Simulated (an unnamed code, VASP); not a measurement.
# One calculation of BN, two programs

The input POSCAR:

```
BN
1.0
   -2.5439665234      0.0000000000      0.0000000000
   -1.2719832617     -2.2031396357      0.0000000000
   -1.0175866094      0.0000000000     12.6232348039
B N
6 6
Direct
    0.5750200545      0.6666666667      0.2291165303
    0.4416867212      0.6666666667      0.5624498636
    0.3083533879      0.6666666667      0.8957831970
    0.3083533879      0.3333333333      0.0624498636
    0.1750200545      0.3333333333      0.3957831970
    0.0416867212      0.3333333333      0.7291165303
    0.6249666121      0.6666666667      0.1042501364
    0.4916332788      0.6666666667      0.4375834697
    0.3582999455      0.6666666667      0.7709168030
   -0.0417000545      0.3333333333      0.9375834697
    0.2249666121      0.3333333333      0.2709168030
    0.0916332788      0.3333333333      0.6042501364
```

Contents of INCAR.step1:

```
PREC = Accurate ; ENCUT = 520
ISMEAR = 0 ; SIGMA = 0.05
LREAL = F ; LASPH = T
NELM = 80 ; NBANDS = 36
GGA = PE ; ALGO = Normal
EDIFF = 1E-4 ; LWAVE = T
LCHARG = F
```

File INCAR.step2:

```
PREC = Accurate ; ENCUT = 520
EDIFF = 1E-7 ; ISMEAR = 0
SIGMA = 0.05 ; LREAL = F
LASPH = T ; NELM = 80
ALGO = Normal ; ISIF = 2
LWAVE = F ; LCHARG = F
METAGGA = R2SCAN ; LMIXTAU = T
NBANDS = 36 ; ISTART = 1
```

KPOINTS

```
regular mesh
0
Gamma
  10 10 2
```

Input for the unnamed code:

```yaml
crystal:
  lattice:
    - [-2.5439665234, 0.0, 0.0]
    - [-1.2719832617, -2.2031396357, 0.0]
    - [-1.0175866094, 0.0, 12.6232348039]
  atoms:
    - { symbol: B, position: [0.5750200545, 0.6666666667, 0.2291165303] }
    - { symbol: B, position: [0.4416867212, 0.6666666667, 0.5624498636] }
    - { symbol: B, position: [0.3083533879, 0.6666666667, 0.895783197] }
    - { symbol: B, position: [0.3083533879, 0.3333333333, 0.0624498636] }
    - { symbol: B, position: [0.1750200545, 0.3333333333, 0.395783197] }
    - { symbol: B, position: [0.0416867212, 0.3333333333, 0.7291165303] }
    - { symbol: "N", position: [0.6249666121, 0.6666666667, 0.1042501364] }
    - { symbol: "N", position: [0.4916332788, 0.6666666667, 0.4375834697] }
    - { symbol: "N", position: [0.3582999455, 0.6666666667, 0.770916803] }
    - { symbol: "N", position: [-0.0417000545, 0.3333333333, 0.9375834697] }
    - { symbol: "N", position: [0.2249666121, 0.3333333333, 0.270916803] }
    - { symbol: "N", position: [0.0916332788, 0.3333333333, 0.6042501364] }
basis:
  ecutwfc: 500
kpoints:
  mp_grid: { grid: [10, 10, 2] }
hamiltonian:
  xc: r2scan
scf:
  occupations: { method: gaussian, width: 0.05 }
output:
  forces: true
  stress: true
  eigenvalues: true
```

Alike in both runs: task single point; functional r2SCAN; k mesh 10 × 10 × 2; occupations gaussian, width 0.05 eV; no spin polarisation.

|  | VASP | unnamed code |
| --- | --- | --- |
| version | VASP 6.6.1 | unnamed code |
| potentials or method | VASP PAW PBE potentials, release 64 (B, N) | scalar-relativistic, plane waves, PAW |
| plane-wave cutoff (eV) | 520 | 500 |
| valence electrons in the cell | 48 | 48 |

```csv
,VASP,unnamed code,unnamed code less VASP
gap on the k mesh at the Fermi level (eV),3.38,3.38,+0.004
least direct gap on the mesh (eV),4.56,4.56,+0.003
pressure (GPa),2.1,1.0,-1.06
"traceless stress, the component that is largest in VASP (GPa)",12.32,12.31,-0.008
rms of the force components (eV/Å),0.773,0.777,+0.0039
```

VASP's potentials were made for PBE, not for r2SCAN. Atom by atom the forces differ by 0.008 eV/Å (rms over components).

Run times:

- unnamed code: 12 s of wall time on 2 threads of an Intel Xeon 6975P-C (Granite Rapids), started by `dft run input.yaml --threads 2 --pin off --max-ram 5120MiB --backend cpu --events-out ev --progress --plain --runs-dir out`.

Each run was timed once on a host shared with other jobs, which can slow it. A run may also have computed things that aren't shown. The unnamed code was a development build. These times show the scale of the cost.
